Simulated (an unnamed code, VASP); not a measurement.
## One calculation of SnS2, two programs

```xyz
3
Lattice="3.5180 0.0000 0.0000 -1.7590 3.0467 0.0000 0.0000 0.0000 31.9155" Properties=species:S:1:pos:R:3 pbc="T T T"
S     0.0000    0.0000   14.5127
S     1.7590    1.0156   17.4037
Sn    0.0000    2.0311   15.9582
```

Alike in both runs: task single point; functional PBE; dispersion D3(BJ); k mesh 9 × 9 × 1; occupations gaussian, width 0.02 eV; no spin polarisation.

```csv
,VASP,unnamed code
version,VASP 6.6.1,unnamed code
potentials or method,"VASP PAW PBE potentials, release 64 (S, Sn_d), cutoff 400 eV","scalar-relativistic, plane waves, PAW"
valence electrons in the cell,26,26
```

```tsv
	VASP	unnamed code	unnamed code less VASP
gap on the k mesh at the Fermi level (eV)	1.82	1.82	0.000
least direct gap on the mesh (eV)	2.13	2.13	-0.001
rms of the force components (eV/Å)	0.553	0.556	+0.0036
```

The unnamed code's warnings: structure snapped to symmetry.

How long it took:

- unnamed code: 4 s of wall time on 1 thread of an Intel Xeon Platinum 8488C (Sapphire Rapids), started by `dft run input.yaml --threads 1 --pin off --max-ram 3072MiB --backend cpu --events-out ev --progress --plain --runs-dir out`.

Each run was timed once on a host shared with other jobs, which can slow it. A time includes anything else that the run computed. The unnamed code was a development build.
